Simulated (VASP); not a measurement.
A run of VASP 6.6.1:

The input INCAR:

```
SYSTEM = Te2Pd
PREC     = Accurate       ! precision mode
ENCUT    = 400            ! plane-wave cutoff, eV
EDIFF    = 1E-6           ! SCF threshold, eV
ISMEAR   = 0              ! smearing method
SIGMA    = 0.1            ! smearing width, eV
LREAL    = .False.        ! projectors in reciprocal space
LASPH    = .True.         ! aspherical terms in the spheres
NELM     = 120            ! most SCF steps
ALGO     = Normal         ! electronic algorithm
ISIF     = 2              ! what is computed and relaxed
LWAVE    = .False.        ! write WAVECAR
LCHARG   = .False.        ! write CHGCAR
LDIPOL   = .True.       
IDIPOL   = 3            
DIPOL    = 0.5 0.5 0.525
GGA      = PE             ! functional
IVDW     = 12             ! dispersion correction
NBANDS   = 18             ! bands
GGA_COMPAT= .False.      
NELMDL   = -8
```

KPOINTS

```
regular mesh
0
Gamma
  12 12 1
  0 0 0
```

Contents of POSCAR:

```
Te2Pd
1.0
    3.5050281899      0.0000000000      0.0000000000
   -1.7525140949      3.0354434534      0.0000000000
    0.0000000000      0.0000000000     24.3390898627
Pd Te
1 2
Direct
    0.0000000000      0.0000000000      0.5254734865
    0.3333333333      0.6666666667      0.6014641445
    0.3333333333      0.6666666667      0.4494828285
```

Potentials or basis: VASP PAW PBE potentials, release 64 (Pd, Te).

The run is started by

```console
$ cat potpaw_PBE.64/Pd/POTCAR potpaw_PBE.64/Te/POTCAR > POTCAR
$ mpirun -np 1 vasp_std > vasp.out
```

Hardware: 1 thread of Intel Xeon 8481C, with other jobs on the host.

**Question.** How long does it take, and how much memory?

**Answer.** Wall time 100 s on 1 thread of Intel Xeon 8481C (shared host), peak memory 0.3 GiB. Counts: scf iterations 24, k points 19.
